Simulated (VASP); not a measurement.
# TaCl3F (Pm-3m) in VASP: a series of runs

Runs on TaCl3F. Level: PBE. Tasks: relaxation of cell and atoms.

Program: VASP 6.6.1. These are calculated values, not measurements. Logs are shortened: lines on timing, memory, paths and dates and some standing lists are left out, and cuts for length are marked.

## Step 1: The cell of the first run

Symmetry: Pm-3m, No. 221, cubic system. Conventional cell: a = 4.526 Å, b = 4.526 Å, c = 4.526 Å, α = 90.00°, β = 90.00°, γ = 90.00°. Ta (site symmetry m-3m) has 6 Cl at 2.26 Å within 3.0 Å. Within 3.0 Å of Cl (site symmetry 4/mmm) lie 2 Ta at 2.26 Å. Within 4.2 Å of F (site symmetry m-3m) lie 12 Cl at 3.20 Å and 8 Ta at 3.92 Å.

The cell was built from a structure type or drawn by symmetry, and may not be a known phase.

## Step 2: Relaxation of cell and atoms, PBE

Contents of INCAR:

```
  PREC = Accurate
  ENCUT = 600
  EDIFF = 1E-7
  ISMEAR = 0
  SIGMA = 0.15
  LREAL = F
  LASPH = T
  NELM = 120
  ALGO = Normal
  ISIF = 3
  LWAVE = F
  LCHARG = F
  GGA = PE
  IBRION = 2
  NSW = 36
  EDIFFG = -0.08
  GGA_COMPAT = F
  NELMIN = 4
```

Contents of KPOINTS:

```
Automatic mesh
0
Gamma
  3 3 3
```

Contents of POSCAR:

```
TaCl3F
1.0
    4.5260072000      0.0000000000      0.0000000000
    0.0000000000      4.5260072000      0.0000000000
    0.0000000000      0.0000000000      4.5260072000
Ta Cl F
1 3 1
Direct
    0.5000000000      0.5000000000      0.5000000000
    0.5000000000      0.5000000000      0.0000000000
    0.0000000000      0.5000000000      0.5000000000
    0.5000000000      0.0000000000      0.5000000000
    0.0000000000      0.0000000000      0.0000000000
```

Potentials or basis: VASP PAW PBE potentials, release 64 (Ta_pv, Cl, F).

Launch:

```console
cat potpaw_PBE.64/Ta_pv/POTCAR potpaw_PBE.64/Cl/POTCAR potpaw_PBE.64/F/POTCAR > POTCAR
mpirun -np 1 vasp_std > vasp.out
```

OUTCAR:

```text
PREC = Accurate
   ENCUT = 600
   EDIFF = 1E-7
   ISMEAR = 0
   LREAL = F
   LASPH = T
   NELM = 120
   ISIF = 3
   GGA = PE
   IBRION = 2
   NSW = 36
   EDIFFG = -0.08
   NELMIN = 4

 ion  position               nearest neighbor table
   1  0.500  0.500  0.500-   2 2.26   3 2.26   4 2.26   2 2.26   4 2.26   3 2.26
   2  0.500  0.500  0.000-   1 2.26   1 2.26
   3  0.000  0.500  0.500-   1 2.26   1 2.26
   4  0.500  0.000  0.500-   1 2.26   1 2.26
   5  0.000  0.000  0.000-

  LATTYP: Found a simple cubic cell.
 ALAT       =     4.5260072000

  Lattice vectors:

 A1 = (   4.5260072000,   0.0000000000,   0.0000000000)
 A2 = (   0.0000000000,   4.5260072000,   0.0000000000)
 A3 = (   0.0000000000,   0.0000000000,   4.5260072000)

Analysis of symmetry for initial positions (statically):
=====================================================================
 Subroutine PRICEL returns:
 Original cell was already a primitive cell.

 Routine SETGRP: Setting up the symmetry group for a
 simple cubic supercell.

 Subroutine GETGRP returns: Found 48 space group operations
 (whereof 48 operations were pure point group operations)
 out of a pool of 48 trial point group operations.

The static configuration has the point symmetry O_h .

Analysis of symmetry for dynamics (positions and initial velocities):
=====================================================================
 Subroutine PRICEL returns:
 Original cell was already a primitive cell.

 Routine SETGRP: Setting up the symmetry group for a
 simple cubic supercell.

 Subroutine GETGRP returns: Found 48 space group operations
 (whereof 48 operations were pure point group operations)
 out of a pool of 48 trial point group operations.

The dynamic configuration has the point symmetry O_h .

 Subroutine INISYM returns: Found 48 space group operations
 (whereof 48 operations are pure point group operations),
 and found     1 'primitive' translations

----------------------------------------------------------------------------------------

                                     Primitive cell

  volume of cell :      92.7141

  direct lattice vectors                    reciprocal lattice vectors
     4.526007200  0.000000000  0.000000000     0.220945296  0.000000000  0.000000000
     0.000000000  4.526007200  0.000000000     0.000000000  0.220945296  0.000000000
     0.000000000  0.000000000  4.526007200     0.000000000  0.000000000  0.220945296

  length of vectors
     4.526007200  4.526007200  4.526007200     0.220945296  0.220945296  0.220945296

  position of ions in fractional coordinates (direct lattice)
     0.500000000  0.500000000  0.500000000
     0.500000000  0.500000000  0.000000000
     0.000000000  0.500000000  0.500000000
     0.500000000  0.000000000  0.500000000
     0.000000000  0.000000000  0.000000000

  ion indices of the primitive-cell ions
   primitive index   ion index
                 1           1
                 2           2
                 3           3
                 4           4
                 5           5

----------------------------------------------------------------------------------------

 KPOINTS: Automatic mesh

Automatic generation of k-mesh.
 Grid dimensions read from file:
 generate k-points for:    3    3    3

 Generating k-lattice:

  Cartesian coordinates                     Fractional coordinates (reciprocal lattice)
     0.073648432  0.000000000  0.000000000     0.333333333  0.000000000  0.000000000
     0.000000000  0.073648432  0.000000000     0.000000000  0.333333333  0.000000000
     0.000000000  0.000000000  0.073648432     0.000000000  0.000000000  0.333333333

  Length of vectors
     0.073648432  0.073648432  0.073648432

  Shift w.r.t. Gamma in fractional coordinates (k-lattice)
     0.000000000  0.000000000  0.000000000

 Subroutine IBZKPT returns following result:
 ===========================================

 Found      4 irreducible k-points:

 Following reciprocal coordinates:
            Coordinates               Weight
  0.000000  0.000000  0.000000      1.000000
  0.333333  0.000000  0.000000      6.000000
  0.333333  0.333333  0.000000     12.000000
  0.333333  0.333333  0.333333      8.000000
   k-points           NKPTS =      4   k-points in BZ     NKDIM =      4   number of bands    NBANDS=     23
   number of dos      NEDOS =    301   number of ions     NIONS =      5
   total plane-waves  NPLWV =  46656
   dimension x,y,z NGX =    36 NGY =   36 NGZ =   36
   dimension x,y,z NGXF=    72 NGYF=   72 NGZF=   72
   ions per type =               1   3   1
   NGX,Y,Z   is equivalent  to a cutoff of  13.22, 13.22, 13.22 a.u.
   NGXF,Y,Z  is equivalent  to a cutoff of  26.45, 26.45, 26.45 a.u.
 SYSTEM =  unknown system
   PREC   = accura    normal or accurate (medium, high low for compatibility)
   ISTART =      0    job   : 0-new  1-cont  2-samecut
   ICHARG =      2    charge: 1-file 2-atom 10-const
   ISPIN  =      1    spin polarized calculation?
   LNONCOLLINEAR =      F non collinear calculations
   LSORBIT =      F    spin-orbit coupling
   LASPH  =      T    aspherical Exc in radial PAW
   ENCUT  =  600.0 eV  44.10 Ry    6.64 a.u.   9.04  9.04  9.04*2*pi/ulx,y,z
   NELM   =    120;   NELMIN=  4; NELMDL= -5     # of ELM steps
   EDIFF  = 0.1E-06   stopping-criterion for ELM
   LREAL  =      F    real-space projection
   EDIFFG = -.8E-01   stopping-criterion for IOM
   NSW    =     36    number of steps for IOM
   IBRION =      2    ionic relax: 0-MD 1-quasi-New 2-CG
   NFREE  =      1    steps in history (QN), initial steepest desc. (CG)
   ISIF   =      3    stress and relaxation
   ISYM   =      2    0-nonsym 1-usesym 2-fastsym
   POTIM  = 0.5000    time-step for ionic-motion
   TEBEG  =    0.0;   TEEND  =   0.0 temperature during run
   PSTRESS=    0.0 pullay stress
   NELECT =      39.0000    total number of electrons
   NUPDOWN=      -1.0000    fix difference up-down
   EMIN   =  10.00;   EMAX   =-10.00  energy-range for DOS
   EFERMI =   0.00;   METHOD = LEGACY
   ISMEAR =     0;   SIGMA  =   0.15  broadening in eV -4-tet -1-fermi 0-gaus
   EFERMI_NEDOS =   21; number of points for ismear=-14 and -15
   IALGO  =     38    algorithm
   IMIX   =      4    mixing-type and parameters
     AMIX     =   0.40;   BMIX     =  1.00
     AMIX_MAG =   1.60;   BMIX_MAG =  1.00
  volume/ion in A,a.u.               =      18.54       125.13
  Fermi-wavevector in a.u.,A,eV,Ry     =   1.226632  2.317999 20.471696  1.504627
  Thomas-Fermi vector in A             =   2.361626
   LORBIT       =      0    0 simple, 1 ext, 2 COOP (PROOUT), +10 PAW based schemes
   GGA     = PE    functional components
   LHFCALC =     F    Hartree Fock is set to
   AEXX    =    0.0000 exact exchange contribution
   IVDW    =     0    specifies the selected vdW correction
   LEPSILON=     F    determine dielectric tensor
   LRPA    =     F    only Hartree local field effects (RPA)
 conjugate gradient relaxation of ions
 non-spin polarized calculation
 Gauss-broadening in eV      SIGMA  =   0.15
  energy-cutoff  :      600.00
  volume of cell :       92.71
 maximum number of plane-waves:      3109
   NGX = 19   NGY = 19   NGZ = 19

--------------------------------------- Ionic step        1  -------------------------------------------

 number of electron      39.0000009 magnetization

 Free energy of the ion-electron system (eV)
  ---------------------------------------------------
  ext. energy  EPLUGINS =         0.00000000
  ---------------------------------------------------
  free energy    TOTEN  =       -22.73084732 eV

  energy without entropy =      -22.67589096  energy(sigma->0) =      -22.70336914

------------------------ aborting loop because EDIFF is reached ----------------------------------------

  FORCE on cell =-STRESS in cart. coord.  units (eV):
  Direction    XX          YY          ZZ          XY          YZ          ZX
  --------------------------------------------------------------------------------------
  -------------------------------------------------------------------------------------
  Total        8.9614986      8.9614986      8.9614986     -0.0000000      0.0000000     -0.0000000
  in kB      154.8622282    154.8622282    154.8622282     -0.0000000      0.0000000     -0.0000000
  external PRESSURE =     154.8622282 kB  Pullay stress =       0.0000000 kB

 VOLUME and BASIS-vectors are now :
 -----------------------------------------------------------------------------
  energy-cutoff  :      600.00
  volume of cell :       92.71
      direct lattice vectors                 reciprocal lattice vectors
     4.526007200  0.000000000  0.000000000     0.220945296  0.000000000  0.000000000
     0.000000000  4.526007200  0.000000000     0.000000000  0.220945296  0.000000000
     0.000000000  0.000000000  4.526007200     0.000000000  0.000000000  0.220945296
[... 40 lines left out ...]
 POSITION                                       TOTAL-FORCE (eV/Angst)
 -----------------------------------------------------------------------------------
      2.45867      2.45867      2.45867        -0.000000     -0.000000     -0.000000
      2.45867      2.45867     -0.00000         0.000000     -0.000000     -0.000000
      0.00000      2.45867      2.45867        -0.000000     -0.000000      0.000000
      2.45867      0.00000      2.45867         0.000000      0.000000     -0.000000
      0.00000      0.00000      0.00000         0.000000     -0.000000     -0.000000
 -----------------------------------------------------------------------------------
    total drift:                                0.000000      0.000000      0.000000

  FREE ENERGIE OF THE ION-ELECTRON SYSTEM (eV)
  ---------------------------------------------------
  free  energy   TOTEN  =       -23.0861641406 eV

  energy  without entropy=      -22.9718411769  energy(sigma->0) =      -23.02900266

--------------------------------------- Ionic step        3  -------------------------------------------

 number of electron      38.9999972 magnetization

 Free energy of the ion-electron system (eV)
  ---------------------------------------------------
  ext. energy  EPLUGINS =         0.00000000
  ---------------------------------------------------
  free energy    TOTEN  =       -23.33019153 eV

  energy without entropy =      -23.24688266  energy(sigma->0) =      -23.28853710

 E-fermi :   2.2941     XC(G=0):  -9.0665

 val. band max:        2.1471308475   @ k =   0.0000   0.0000   0.0000
 cond. band min:       2.3754254733   @ k =   0.3333   0.3333   0.0000
 fundamental gap:      0.2282946258
 Fermi energy:         2.2940506640

 k-point     1 :       0.0000    0.0000    0.0000
  band No.  band energies     occupation
      1     -34.5640      2.00000
      2     -34.5640      2.00000
      3     -34.5640      2.00000
      4     -16.4405      2.00000
      5     -15.3324      2.00000
      6     -14.5361      2.00000
[... 15 lines left out ...]
     22       2.1471      1.83400
     23       2.7715      0.00001
[... 98 lines left out ...]
 POSITION                                       TOTAL-FORCE (eV/Angst)
 -----------------------------------------------------------------------------------
      2.37479      2.37479      2.37479        -0.000000      0.000000      0.000000
      2.37479      2.37479     -0.00000         0.000000     -0.000000      0.000000
      0.00000      2.37479      2.37479        -0.000000      0.000000      0.000000
      2.37479      0.00000      2.37479         0.000000     -0.000000      0.000000
      0.00000      0.00000      0.00000         0.000000     -0.000000      0.000000
 -----------------------------------------------------------------------------------
    total drift:                                0.000000      0.000000      0.000000

  FREE ENERGIE OF THE ION-ELECTRON SYSTEM (eV)
  ---------------------------------------------------
  free  energy   TOTEN  =       -23.3301915305 eV

  energy  without entropy=      -23.2468826610  energy(sigma->0) =      -23.28853710

 reached required accuracy - stopping structural energy minimisation
```

It took 40 s on 1 thread of AMD EPYC 9R45 (Zen 5), shared host; peak memory 0.18 GiB.

Results:

* Free energy: -23.3302 eV
* Relaxed volume: 21.43 Å³/atom
* Relaxed cell: a = 4.750 Å, b = 4.750 Å, c = 4.750 Å, α = 90.00°, β = 90.00°, γ = 90.00°
* Space group after relaxing (to 0.1 Å): Pm-3m (No. 221)
* Energy gained by relaxing: 119.9 meV/atom
* Ionic steps: 3
* Pressure after relaxing: 0.0 GPa
* Band gap on the k mesh: zero (an odd number of electrons rules out a gap without spin polarisation)

The path:
| step | energy change (eV) | largest force (eV/Å) | pressure (GPa) | volume (Å³) |
| --- | --- | --- | --- | --- |
| 1 | 0.0000 | 0.0000 | 15.49 | 92.71 |
| 2 | -0.3553 | 0.0000 | -6.01 | 118.90 |
| 3 | -0.5993 | 0.0000 | 0.00 | 107.14 |

Final structure:
```
Ta Cl F
1.0
     4.74957    0.00000    0.00000
     0.00000    4.74957    0.00000
     0.00000    0.00000    4.74957
Ta Cl F
1 3 1
Direct
  0.50000 0.50000 0.50000
  0.50000 0.50000 0.00000
  0.00000 0.50000 0.50000
  0.50000 0.00000 0.50000
  0.00000 0.00000 0.00000
```

Caveat: the k points lie up to 0.44 Å⁻¹ apart in the final cell, too coarse for converged energies and pressures of a metal; the volume moved by over 15 % at a fixed basis, so the end points are rough; spin-orbit coupling is left out, which moves the levels of the heavy elements; an odd number of electrons without spin polarisation forces a metal; a magnetic or distorted state may lie lower.

## Step 3: Relaxation of cell and atoms, PBE

This run uses another cell than the first one, of 20.90 Å³/atom.

Contents of INCAR:

```
  PREC = Accurate
  ENCUT = 600
  EDIFF = 1E-7
  ISMEAR = 0
  SIGMA = 0.15
  LREAL = False
  LASPH = True
  NELM = 120
  ALGO = Normal
  ISIF = 3
  LWAVE = False
  LCHARG = False
  GGA = PE
  IBRION = 2
  NSW = 36
  EDIFFG = -0.08
  GGA_COMPAT = False
  NELMIN = 4
```

KPOINTS is that of step 2.

Contents of POSCAR:

```
TaCl3F
1.0
    4.7103737000      0.0000000000      0.0000000000
    0.0000000000      4.7103737000      0.0000000000
    0.0000000000      0.0000000000      4.7103737000
Ta Cl F
1 3 1
Direct
    0.0000000000      0.0000000000      0.0000000000
    0.0000000000      0.5000000000      0.5000000000
    0.5000000000      0.0000000000      0.5000000000
    0.5000000000      0.5000000000      0.0000000000
    0.5000000000      0.5000000000      0.5000000000
```

Potentials or basis: VASP PAW PBE potentials, release 64 (Ta_pv, Cl, F).

Launch:

```console
cat potpaw_PBE.64/Ta_pv/POTCAR potpaw_PBE.64/Cl/POTCAR potpaw_PBE.64/F/POTCAR > POTCAR
mpirun -np 1 vasp_std > vasp.out
```

It took 49 s on 1 thread of AMD EPYC 9R45 (Zen 5), shared host; peak memory 0.22 GiB.

The run converged. Its results:

* Free energy: -14.8182 eV
* Relaxed volume: 18.41 Å³/atom
* Relaxed cell: a = 4.515 Å, b = 4.515 Å, c = 4.515 Å, α = 90.00°, β = 90.00°, γ = 90.00°
* Space group after relaxing (to 0.1 Å): Pm-3m (No. 221)
* Energy gained by relaxing: 50.1 meV/atom
* Ionic steps: 3
* Pressure after relaxing: 0.0 GPa
* Band gap on the k mesh: zero (an odd number of electrons rules out a gap without spin polarisation)

Step by step:
```tsv
step	energy change (eV)	largest force (eV/Å)	pressure (GPa)	volume (Å³)
1	0.0000	0.0000	-5.73	104.51
2	-0.2456	0.0000	-1.01	93.61
3	-0.2507	0.0000	-0.01	92.04
```

Final structure:
```xyz
5
Lattice="4.5150 0.0000 0.0000 0.0000 4.5150 0.0000 0.0000 0.0000 4.5150" Properties=species:S:1:pos:R:3 pbc="T T T"
Ta    0.0000    0.0000    0.0000
Cl    0.0000    2.2575    2.2575
Cl    2.2575    0.0000    2.2575
Cl    2.2575    2.2575    0.0000
F     2.2575    2.2575    2.2575
```

Levels at points of the mesh, in eV from the Fermi level:
| k point | band 16 | band 17 | band 18 | band 19 | band 20 | band 21 | band 22 | band 23 |
| --- | --- | --- | --- | --- | --- | --- | --- | --- |
| (0.00, 0.00, 0.00) | -3.36 | -0.98 | -0.74 | -0.74 | -0.26 | -0.26 | -0.26 | 0.18 |

Caveat: the k points lie up to 0.46 Å⁻¹ apart in the final cell, too coarse for converged energies and pressures of a metal; spin-orbit coupling is left out, which moves the levels of the heavy elements; an odd number of electrons without spin polarisation forces a metal; a magnetic or distorted state may lie lower.
